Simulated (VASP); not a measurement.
A run of VASP 6.6.1 is set up as follows.

File INCAR:

```
PREC     = Accurate       # precision mode
ENCUT    = 520            # plane-wave cutoff, eV
EDIFF    = 1E-6           # SCF threshold, eV
ISMEAR   = -1             # smearing method
SIGMA    = 0.01           # smearing width, eV
LREAL    = Auto         
LASPH    = True           # aspherical terms in the spheres
NELM     = 120            # most SCF steps
ALGO     = Normal         # electronic algorithm
ISIF     = 2              # what is computed and relaxed
LWAVE    = False          # write WAVECAR
LCHARG   = False          # write CHGCAR
GGA      = PS             # functional
NBANDS   = 89             # bands
NELECT   = 136.0        
GGA_COMPAT= False
```

KPOINTS

```
Automatic mesh
0
Gamma
  1 1 1
  0.25 0.25 0.25
```

File POSCAR:

```
Mg16O17
1.0
   -4.2543812300      4.2543812300      4.2543812300
    4.2543812300     -4.2543812300      4.2543812300
    4.2543812300      4.2543812300     -4.2543812300
Mg O
16 17
Direct
   -0.0306624300     -0.0307732100     -0.0029614100
    0.0050155000      0.2412493400      0.7485331500
   -0.0019931900      0.4978831200      0.4982065300
    0.0147338600      0.7668114600      0.2838117700
    0.2413151200      0.0050376500      0.7486209500
    0.2966280900      0.2965829400      0.5138470300
    0.2302788300      0.4857026000      0.2182495200
    0.2518039800      0.7516578100      0.0057933000
    0.4980563400     -0.0020675500      0.4982065400
    0.4862307100      0.2299971900      0.2184961200
    0.5255498100      0.5254387800     -0.0029607900
    0.4785195800      0.7751942300      0.7559805500
    0.7670921500      0.0143950600      0.2837537400
    0.7518677500      0.2517222400      0.0057933600
    0.7752091100      0.4786850900      0.7561608500
    0.7149977500      0.7149526600      0.5138476100
    0.0106807000      0.0105729700      0.5235226600
   -0.0066873900      0.2552259100      0.2516463400
    0.0019404500      0.4974255900      0.0016327000
    0.0104883600      0.7455233200      0.7529683600
    0.2554592000     -0.0069218700      0.2516546300
    0.2338213300      0.2338013600     -0.0300963800
    0.2402876900      0.5051142700      0.7529486800
    0.2478244000      0.7520838800      0.5021751500
    0.4975953700      0.0017091600      0.0015712700
    0.5051760500      0.2402159500      0.7529697600
    0.4365157200      0.4362380300      0.3750203200
    0.4941531500      0.7560652000      0.2516444300
    0.7455639500      0.0103955500      0.7529471600
    0.7521875300      0.2476541000      0.5021084100
    0.7563080900      0.4939282900      0.2516530300
    0.8015835500      0.8012385000      0.1050860900
    0.6171280600      0.6173536100      0.7367431900
```

Potentials or basis: VASP PAW PBE potentials, release 64 (Mg, O).

Command:

```bash
$ cat potpaw_PBE.64/Mg/POTCAR potpaw_PBE.64/O/POTCAR > POTCAR
$ mpirun -np 1 vasp_std > vasp.out
```

(1) Estimate the largest force.

## Answers

(1) 0.052 eV/Å.

Caveat: the k points lie up to 1.04 Å⁻¹ apart, too coarse for converged energies, forces and pressures; the cell carries a net charge on a neutralising background, which shifts energy and pressure; the PAW data sets were made with another functional, which shifts forces and pressure a little.

Cost: the PBEsol single point behind this (33 atoms in its input) took 1.8 min (wall time) on one MPI rank of AMD EPYC (Zen 3). The host was shared with other jobs.
